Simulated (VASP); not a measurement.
# Cr (Fm-3m) in VASP: further runs

Cr is run at these levels: LDA; tasks: single point.

All numbers are computed with VASP 6.6.1; they aren't measurements. Logs are shortened: lines on timing, memory, paths and dates and some standing lists are left out, and cuts for length are marked.

### 1 The cell of the first run

The structure is cubic, space group Fm-3m (No. 225). Conventional cell: a = 3.592 Å, b = 3.592 Å, c = 3.592 Å, α = 90.00°, β = 90.00°, γ = 90.00°. Cr (site symmetry m-3m) has 12 Cr at 2.54 Å within 3.4 Å.

### 2 Single point, LDA (volume scaled by 1.04)

Input file INCAR:

```
PREC     = Accurate       # precision mode
ENCUT    = 500            # plane-wave cutoff, eV
EDIFF    = 1E-6           # SCF threshold, eV
ISMEAR   = -1             # smearing method
SIGMA    = 0.1            # smearing width, eV
LREAL    = False          # projectors in reciprocal space
LASPH    = True           # aspherical terms in the spheres
NELM     = 120            # most SCF steps
ALGO     = Normal         # electronic algorithm
ISIF     = 2              # what is computed and relaxed
LWAVE    = False          # write WAVECAR
LCHARG   = False          # write CHGCAR
NBANDS   = 12             # bands
GGA_COMPAT= False
```

Input file KPOINTS:

```
regular mesh
0
Gamma
  25 25 25
```

Input file POSCAR:

```
Cr
1.0
    0.0000000000      1.7959926401      1.7959926401
    1.7959926401      0.0000000000      1.7959926401
    1.7959926401      1.7959926401      0.0000000000
Cr
1
Direct
    0.0000000000      0.0000000000      0.0000000000
```

Potentials or basis: VASP PAW LDA potentials, release 64 (Cr_pv).

Launch:

```sh
> cat potpaw_LDA.64/Cr_pv/POTCAR > POTCAR
> mpirun -np 1 vasp_std > vasp.out
```

OUTCAR:

```text
PREC = Accurate
   ENCUT = 500
   EDIFF = 1E-6
   ISMEAR = -1
   LREAL = False
   LASPH = True
   NELM = 120
   ISIF = 2

 ion  position               nearest neighbor table
   1  0.000  0.000  0.000-

  LATTYP: Found a face centered cubic cell.
 ALAT       =     3.5919852802

  Lattice vectors:

 A1 = (   0.0000000000,   1.7959926401,   1.7959926401)
 A2 = (   1.7959926401,   0.0000000000,   1.7959926401)
 A3 = (   1.7959926401,   1.7959926401,   0.0000000000)

Analysis of symmetry for initial positions (statically):
=====================================================================
 Subroutine PRICEL returns:
 Original cell was already a primitive cell.

 Routine SETGRP: Setting up the symmetry group for a
 face centered cubic supercell.

 Subroutine GETGRP returns: Found 48 space group operations
 (whereof 48 operations were pure point group operations)
 out of a pool of 48 trial point group operations.

The static configuration has the point symmetry O_h .

Analysis of symmetry for dynamics (positions and initial velocities):
=====================================================================
 Subroutine PRICEL returns:
 Original cell was already a primitive cell.

 Routine SETGRP: Setting up the symmetry group for a
 face centered cubic supercell.

 Subroutine GETGRP returns: Found 48 space group operations
 (whereof 48 operations were pure point group operations)
 out of a pool of 48 trial point group operations.

The dynamic configuration has the point symmetry O_h .

 Subroutine INISYM returns: Found 48 space group operations
 (whereof 48 operations are pure point group operations),
 and found     1 'primitive' translations

----------------------------------------------------------------------------------------

                                     Primitive cell

  volume of cell :      11.5863

  direct lattice vectors                    reciprocal lattice vectors
     0.000000000  1.795992640  1.795992640    -0.278397577  0.278397577  0.278397577
     1.795992640  0.000000000  1.795992640     0.278397577 -0.278397577  0.278397577
     1.795992640  1.795992640  0.000000000     0.278397577  0.278397577 -0.278397577

  length of vectors
     2.539917150  2.539917150  2.539917150     0.482198749  0.482198749  0.482198749

  position of ions in fractional coordinates (direct lattice)
     0.000000000  0.000000000  0.000000000

  ion indices of the primitive-cell ions
   primitive index   ion index
[... 79 lines left out ...]
   ISIF   =      2    stress and relaxation
   ISYM   =      2    0-nonsym 1-usesym 2-fastsym
   POTIM  = 0.5000    time-step for ionic-motion
   TEBEG  =    0.0;   TEEND  =   0.0 temperature during run
   PSTRESS=    0.0 pullay stress
   NELECT =      12.0000    total number of electrons
   NUPDOWN=      -1.0000    fix difference up-down
   EMIN   =  10.00;   EMAX   =-10.00  energy-range for DOS
   EFERMI =   0.00;   METHOD = LEGACY
   ISMEAR =    -1;   SIGMA  =   0.10  broadening in eV -4-tet -1-fermi 0-gaus
   EFERMI_NEDOS =   21; number of points for ismear=-14 and -15
   IALGO  =     38    algorithm
   IMIX   =      4    mixing-type and parameters
     AMIX     =   0.40;   BMIX     =  1.00
     AMIX_MAG =   1.60;   BMIX_MAG =  1.00
  volume/ion in A,a.u.               =      11.59        78.19
  Fermi-wavevector in a.u.,A,eV,Ry     =   1.656357  3.130061 37.327849  2.743520
  Thomas-Fermi vector in A             =   2.744296
   LORBIT       =      0    0 simple, 1 ext, 2 COOP (PROOUT), +10 PAW based schemes
   GGA     = CA    functional components
   LHFCALC =     F    Hartree Fock is set to
   AEXX    =    0.0000 exact exchange contribution
   IVDW    =     0    specifies the selected vdW correction
   LEPSILON=     F    determine dielectric tensor
   LRPA    =     F    only Hartree local field effects (RPA)
 non-spin polarized calculation
  energy-cutoff  :      500.00
  volume of cell :       11.59
 maximum number of plane-waves:       306
   NGX =  9   NGY =  9   NGZ =  9

 number of electron      12.0000008 magnetization

 Free energy of the ion-electron system (eV)
  ---------------------------------------------------
  ext. energy  EPLUGINS =         0.00000000
  ---------------------------------------------------
  free energy    TOTEN  =       -10.22888426 eV

  energy without entropy =      -10.17193988  energy(sigma->0) =      -10.20041207

 E-fermi :  10.4903     XC(G=0): -13.9697

 val. band max:       10.4892540089   @ k =   0.1600   0.1200   0.0000
 cond. band min:      10.4909937116   @ k =  -0.4800   0.1200   0.0000
 fundamental gap:      0.0017397027
 Fermi energy:        10.4903496416

 k-point     1 :       0.0000    0.0000    0.0000
  band No.  band energies     occupation
      1     -31.4369      2.00000
      2     -31.4369      2.00000
      3     -31.4369      2.00000
      4       2.9749      2.00000
      5      10.0361      1.97892
      6      10.0361      1.97892
      7      10.0361      1.97892
      8      11.8156      0.00000
      9      11.8156      0.00000
     10      16.2766      0.00000
     11      30.5140      0.00000
     12      36.1876      0.00000
[... 331 lines left out ...]
 k-point    24 :       0.4400    0.0400    0.0000
  band No.  band energies     occupation
      1     -32.3260      2.00000
      2     -31.5586      2.00000
      3     -31.5567      2.00000
      4       6.5057      2.00000
      5       9.8652      1.99615
      6       9.9826      1.98761
      7      10.7950      0.09070
      8      13.0293      0.00000
      9      13.0747      0.00000
     10      16.2745      0.00000
     11      21.0464      0.00000
     12      29.6810      0.00000

 [... further k-points ...]

------------------------ aborting loop because EDIFF is reached ----------------------------------------

  FORCE on cell =-STRESS in cart. coord.  units (eV):
  Direction    XX          YY          ZZ          XY          YZ          ZX
  --------------------------------------------------------------------------------------
  -------------------------------------------------------------------------------------
  Total       -0.7242841     -0.7242841     -0.7242841      0.0000000      0.0000000      0.0000000
  in kB     -100.1557526   -100.1557526   -100.1557526      0.0000000      0.0000000      0.0000000
  external PRESSURE =    -100.1557526 kB  Pullay stress =       0.0000000 kB

 VOLUME and BASIS-vectors are now :
 -----------------------------------------------------------------------------
  energy-cutoff  :      500.00
  volume of cell :       11.59
      direct lattice vectors                 reciprocal lattice vectors
     0.000000000  1.795992640  1.795992640    -0.278397577  0.278397577  0.278397577
     1.795992640  0.000000000  1.795992640     0.278397577 -0.278397577  0.278397577
     1.795992640  1.795992640  0.000000000     0.278397577  0.278397577 -0.278397577

 POSITION                                       TOTAL-FORCE (eV/Angst)
 -----------------------------------------------------------------------------------
      0.00000      0.00000      0.00000         0.000000      0.000000     -0.000000
 -----------------------------------------------------------------------------------
    total drift:                                0.000000      0.000000      0.000000

  FREE ENERGIE OF THE ION-ELECTRON SYSTEM (eV)
  ---------------------------------------------------
  free  energy   TOTEN  =       -10.2288842643 eV

  energy  without entropy=      -10.1719398796  energy(sigma->0) =      -10.20041207
```

OSZICAR:

```text
N       E                     dE             d eps       ncg     rms          rms(c)
DAV:   1     0.779688231304E+02    0.77969E+02   -0.69040E+03 10960   0.116E+03
DAV:   2    -0.106675780354E+02   -0.88636E+02   -0.85371E+02 11076   0.293E+02
DAV:   3    -0.118716186089E+02   -0.12040E+01   -0.11967E+01 12144   0.412E+01
DAV:   4    -0.118779065607E+02   -0.62880E-02   -0.62877E-02 12080   0.297E+00
DAV:   5    -0.118779825237E+02   -0.75963E-04   -0.75964E-04 11972   0.301E-01    0.110E+01
DAV:   6    -0.102713171806E+02    0.16067E+01   -0.41095E+00 11536   0.357E+01    0.150E+00
DAV:   7    -0.102428781403E+02    0.28439E-01   -0.96110E-02 11332   0.470E+00    0.731E-01
DAV:   8    -0.102289899293E+02    0.13888E-01   -0.38275E-03 12328   0.974E-01    0.125E-01
DAV:   9    -0.102288694367E+02    0.12049E-03   -0.70681E-04 11144   0.435E-01    0.163E-02
DAV:  10    -0.102288843405E+02   -0.14904E-04   -0.63265E-06 12004   0.273E-02    0.291E-03
DAV:  11    -0.102288842643E+02    0.76210E-07   -0.11761E-07  6056   0.508E-03
   1 F= -.10228884E+02 E0= -.10200412E+02  d E =-.569444E-01
```

stdout:

```text
POSCAR found type information on POSCAR Cr
 POSCAR found :  1 types and       1 ions
 scaLAPACK will be used
 LDA part: xc-table for (Slater(with rela. corr.)+CA(PZ))
 , standard interpolation
 POSCAR, INCAR and KPOINTS ok, starting setup
 FFT: planning ... GRIDC
 FFT: planning ... GRID_SOFT
 FFT: planning ... GRID
 WAVECAR not read
 entering main loop
```

Run time: 50 s. Hardware: 1 thread of Intel Xeon Platinum 8259CL at 2.50GHz (Skylake/Cascade Lake), shared host; peak memory 0.16 GiB.

What came out:

```
Free energy            : -10.2289 eV
Pressure               : -10.0 GPa
Band gap on the k mesh : zero (band 6 reaches 13.03 eV, above the bottom of band 7 at 10.04 eV)
```

Levels at points of the mesh, in eV from the Fermi level:
```
           k point  band 4  band 5  band 6  band 7  band 8  band 9
(0.00, 0.00, 0.00)   -7.52   -0.45   -0.45   -0.45    1.33    1.33
```

Caveat: the cell differs from its parent crystal (volume scaled by 1.04); the run has no spin polarisation. Spin polarisation is off, so any magnetic state and its effect on volume and gap are missing.

### 3 Single point, LDA (volume scaled by 1.12)

Input file INCAR:

```
SYSTEM = Cr
PREC = Accurate
ENCUT = 500
EDIFF = 1E-6
ISMEAR = -1
SIGMA = 0.1
LREAL = .False.
LASPH = .True.
NELM = 120
ALGO = Normal
ISIF = 2
LWAVE = .False.
LCHARG = .False.
GGA = CA
NBANDS = 12
GGA_COMPAT = .False.
```

Input file KPOINTS:

```
Automatic mesh
0
Gamma
  25 25 25
  0 0 0
```

Input file POSCAR:

```
Cr
1.0
    0.0000000000      1.8409109476      1.8409109476
    1.8409109476      0.0000000000      1.8409109476
    1.8409109476      1.8409109476      0.0000000000
Cr
1
Direct
    0.0000000000      0.0000000000      0.0000000000
```

Potentials or basis: VASP PAW LDA potentials, release 64 (Cr_pv).

Launch:

```sh
> cat potpaw_LDA.64/Cr_pv/POTCAR > POTCAR
> mpirun -np 1 vasp_std > vasp.out
```

It took 55 s on 1 thread of Intel Xeon Platinum 8259CL at 2.50GHz (Skylake/Cascade Lake), shared host; peak memory 0.17 GiB.

Results (log left out):

```
Free energy            : -10.1306 eV
Pressure               : -24.7 GPa
Band gap on the k mesh : zero (band 6 reaches 11.77 eV, above the bottom of band 7 at 9.08 eV)
```

Levels at points of the mesh, in eV from the Fermi level:
| k point | band 4 | band 5 | band 6 | band 7 | band 8 | band 9 |
| --- | --- | --- | --- | --- | --- | --- |
| (0.00, 0.00, 0.00) | -7.27 | -0.40 | -0.40 | -0.40 | 1.19 | 1.19 |

Caveat: the cell differs from its parent crystal (volume scaled by 1.12); the run has no spin polarisation. Spin polarisation is off, so any magnetic state and its effect on volume and gap are missing.

### 4 Single point, LDA, non-collinear spin, zero start, spin-orbit coupling

This run uses another cell than the first one, of 11.14 Å³/atom, 0.962 times its volume.

Input file INCAR:

```
SYSTEM = Cr
PREC     = Accurate       ! precision mode
ENCUT    = 500            ! plane-wave cutoff, eV
EDIFF    = 1E-6           ! SCF threshold, eV
ISMEAR   = -1             ! smearing method
SIGMA    = 0.1            ! smearing width, eV
LREAL    = .False.        ! projectors in reciprocal space
LASPH    = .True.         ! aspherical terms in the spheres
NELM     = 200            ! most SCF steps
ALGO     = Normal         ! electronic algorithm
ISIF     = 2              ! what is computed and relaxed
LWAVE    = .False.        ! write WAVECAR
LCHARG   = .False.        ! write CHGCAR
MAGMOM   = 0 0 0          ! initial moments
LORBIT   = 11             ! projections on sites
LSORBIT  = .True.         ! spin-orbit coupling
GGA_COMPAT= .False.      
LORBMOM  = .True.       
LMAXMIX  = 4              ! l up to which the mixer works
GGA      = CA             ! functional
NBANDS   = 23             ! bands
```

Input file KPOINTS:

```
regular mesh
0
Gamma
  15 15 15
  0 0 0
```

Input file POSCAR:

```
Cr
1.0
    0.0000000000      1.7726654200      1.7726654200
    1.7726654200      0.0000000000      1.7726654200
    1.7726654200      1.7726654200      0.0000000000
Cr
1
Direct
    0.0000000000      0.0000000000      0.0000000000
```

Launch:

```sh
> cat potpaw_LDA.64/Cr_pv/POTCAR > POTCAR
> mpirun -np 1 vasp_ncl > vasp.out
```

Run time: 66 s. Hardware: 1 thread of Intel Xeon Platinum 8259CL at 2.50GHz (Skylake/Cascade Lake), shared host; peak memory 0.16 GiB.

The run converged. Its results:

```
Free energy                                           : -10.2548 eV
Pressure                                              : -0.1 GPa
Net moment                                            : 0.00 μB per cell
Valence electrons inside the program's atomic spheres : Cr 11.16
```

Moments on the atoms (μB; x, y, z):
```
Cr  0.00 0.00 0.00
```

### 5 The runs side by side

```csv
spin,cell,k mesh,gap on the mesh (eV),pressure (GPa)
off,"a = 2.540 Å, angles 60.0°, 1 atom",25 × 25 × 25,none,-10.0
off,"a = 2.603 Å, angles 60.0°, 1 atom",25 × 25 × 25,none,-24.7
"non-collinear, zero start, SOC","a = 2.507 Å, angles 60.0°, 1 atom",15 × 15 × 15,-,-0.1
```

Alike in all rows: task single point; level LDA; potentials or basis VASP PAW LDA potentials, release 64 (Cr_pv); cutoff (eV) 500; smearing fermi-dirac 0.1 eV.

Absolute energies hang on the potentials; compare differences alone.
